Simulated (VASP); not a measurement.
Here is a VASP 6.6.1 calculation.

The input INCAR:

```
SYSTEM = Pr2SbSe2
ALGO = Normal ; EDIFF = 1E-6
ENCUT = 500 ; GGA = PE
GGA_COMPAT = .False. ; ISIF = 2
ISMEAR = 0 ; LASPH = .True.
LCHARG = .False. ; LMAXMIX = 6
LREAL = .False. ; LWAVE = .False.
NBANDS = 28 ; NELM = 200
PREC = Accurate ; SIGMA = 0.1
```

File KPOINTS:

```
k-points
0
Gamma
  10 10 4
  0 0 0
```

File POSCAR:

```
Pr2SbSe2
1.0
    3.7734855465      0.0000000000      0.0000000000
    0.0000000000      3.7734855465      0.0000000000
    0.0000000000      0.0000000000     12.3867463840
Pr Sb Se
2 1 2
Direct
    0.5000000000      0.5000000000      0.8004937864
    0.5000000000      0.5000000000      0.1995062136
    0.0000000000      0.0000000000      0.0000000000
    0.0000000000      0.0000000000      0.3041382952
    0.0000000000      0.0000000000      0.6958617048
```

Potentials or basis: VASP PAW PBE potentials, release 64 (Pr_3, Sb, Se), 4f in core.

Run with:

```bash
$ cat potpaw_PBE.64/Pr_3/POTCAR potpaw_PBE.64/Sb/POTCAR potpaw_PBE.64/Se/POTCAR > POTCAR
$ mpirun -np 1 vasp_std > vasp.out
```

(1) Estimate the largest force.

(2) Predict the pressure.

Results:

(1) 0.018 eV/Å.

(2) 0.1 GPa.

Caveat: this functional lacks dispersion, which binds the layers, so the pressure and a relaxed spacing across them are unreliable; the run has no spin polarisation.

The PBE single point behind this (5 atoms in its input) needed 2.3 min (wall time) on one MPI rank of Intel Xeon 6975P-C (Granite Rapids). The host was shared with other jobs, which can slow a run.
